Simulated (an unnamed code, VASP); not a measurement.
**Two plane-wave programs on AlN**

INCAR

```
SYSTEM = AlN
PREC = Accurate
ENCUT = 600
EDIFF = 1E-6
ISMEAR = 0
SIGMA = 0.02
LREAL = .False.
LASPH = .True.
NELM = 120
ALGO = Normal
ISIF = 2
LWAVE = .False.
LCHARG = .True.
GGA = PS
LELF = .True.
LVHAR = .True.
NBANDS = 16
GGA_COMPAT = .False.
```

File KPOINTS:

```
Automatic mesh
0
Gamma
  12 12 6
  0 0 0
```

POSCAR

```
AlN
1.0
    3.1138735468      0.0000000000      0.0000000000
   -1.5569367734      2.6966935957      0.0000000000
    0.0000000000      0.0000000000      4.9831607605
Al N
2 2
Direct
    0.6666666667      0.3333333333      0.4964886595
    0.3333333333      0.6666666667     -0.0035113405
    0.6666666667      0.3333333333      0.8785123405
    0.3333333333      0.6666666667      0.3785123405
```

Input for the unnamed code:

```yaml
crystal:
  lattice:
    - [3.1138735468, 0.0, 0.0]
    - [-1.5569367734, 2.6966935957, 0.0]
    - [0.0, 0.0, 4.9831607605]
  atoms:
    - { symbol: Al, position: [0.6666666667, 0.3333333333, 0.4964886595] }
    - { symbol: Al, position: [0.3333333333, 0.6666666667, -0.0035113405] }
    - { symbol: "N", position: [0.6666666667, 0.3333333333, 0.8785123405] }
    - { symbol: "N", position: [0.3333333333, 0.6666666667, 0.3785123405] }
basis:
  ecutwfc: 420
kpoints:
  mp_grid: { grid: [12, 12, 6] }
  band_path: { path: [VBM, CBM], npoints: 2 }
hamiltonian:
  xc: pbesol
scf:
  occupations: { method: gaussian, width: 0.02 }
output:
  forces: true
  stress: true
  eigenvalues: true
checkpoint:
  read: start.run
  write: ck
  compress: false
  write_wavefunctions: false
  write_every: 100000
```

Alike in both runs: task single point; functional PBEsol; k mesh 12 × 12 × 6; occupations gaussian, width 0.02 eV; no spin polarisation.

|  | VASP | unnamed code |
| --- | --- | --- |
| version | VASP 6.6.1 | unnamed code |
| potentials or method | VASP PAW PBE potentials, release 64 (Al, N), cutoff 600 eV | scalar-relativistic, plane waves, PAW |
| valence electrons in the cell | 16 | 16 |

The unnamed code gave:

- gap on the k mesh at the Fermi level (eV): 4.09
- least direct gap on the mesh (eV): 4.09
- pressure (GPa): 0.0

**Question.** Which values does VASP return?

**Answer.** gap on the k mesh at the Fermi level (eV): 4.11; least direct gap on the mesh (eV): 4.11; pressure (GPa): -0.2.

VASP's potentials were made for PBE, not for PBEsol.

Cost of the runs:

- unnamed code: 5.6 s of wall time on 1 thread of an Intel Xeon Platinum 8259CL (Skylake/Cascade Lake), started by `dft run input.yaml --threads 1 --pin off --max-ram 2560MiB --backend cpu --events-out ev --progress --plain --runs-dir out`.

Each time is that of a single run on a shared host, so it is rough. A time includes anything else that the run computed. The unnamed code was a development build.
